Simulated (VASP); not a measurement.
## Ti12Si: single point with PBE+D3(BJ)

System: Ti12Si, a slab with vacuum.

```
CELL_PARAMETERS angstrom
5.70996 0.00000 0.00000
-2.85498 4.94497 0.00000
0.00000 0.00000 21.59326
ATOMIC_POSITIONS crystal
Ti 0.33333 0.16667 0.18524
Ti 0.33333 0.66667 0.18524
Ti 0.83333 0.16667 0.18524
Ti 0.83333 0.66667 0.18524
Ti 0.16667 0.33333 0.28944
Ti 0.16667 0.83333 0.28944
Ti 0.66667 0.33333 0.28944
Ti 0.66667 0.83333 0.28944
Ti 0.00000 0.00000 0.39333
Ti 0.00000 0.50000 0.39333
Ti 0.50000 0.00000 0.39333
Ti 0.50000 0.50000 0.39333
Si 0.16667 0.33333 0.53689
```

```json
{
  "Program": "VASP 6.6.1",
  "Task": "single point",
  "Functional": "PBE",
  "Dispersion": "D3(BJ)",
  "Potentials or basis": "VASP PAW PBE potentials, release 64 (Ti_sv, Si)",
  "Cutoff": "520 eV",
  "k mesh": "6 × 6 × 1",
  "Occupations": "gaussian, width 0.1 eV",
  "Spin": "no spin polarisation"
}
```

```
Largest force              : 2.554 eV/Å
Band gap on the k mesh     : zero (bands 74 and 75 overlap by 0.64 eV)
Dispersion energy per atom : -0.427 eV
```

Forces on the atoms (eV/Å):
```
Ti   0.031 -0.018  0.079
Ti   0.000  0.036  0.079
Ti  -0.031 -0.018  0.079
Ti   0.000  0.000  0.065
Ti   0.000  0.000 -0.294
Ti   0.002  0.001 -0.213
Ti   0.000 -0.002 -0.213
Ti  -0.002  0.001 -0.213
Ti   0.000  0.379  0.854
Ti   0.329 -0.190  0.854
Ti   0.000  0.000  0.622
Ti  -0.329 -0.190  0.854
Si   0.000  0.000 -2.554
```

Levels at points of the mesh, in eV from the Fermi level:
```
           k point  band 70  band 71  band 72  band 73  band 74  band 75  band 76  band 77
(0.00, 0.00, 0.00)     0.15     0.15     0.28     0.41     0.41     0.56     0.63     0.73
(0.50, 0.00, 0.00)    -0.48    -0.48    -0.38    -0.35    -0.27    -0.18    -0.03    -0.03
```

It took 16 min on 1 thread of AMD EPYC 9R45 96-Core Processor (Zen 5), on a shared host, peak memory 0.68 GiB.
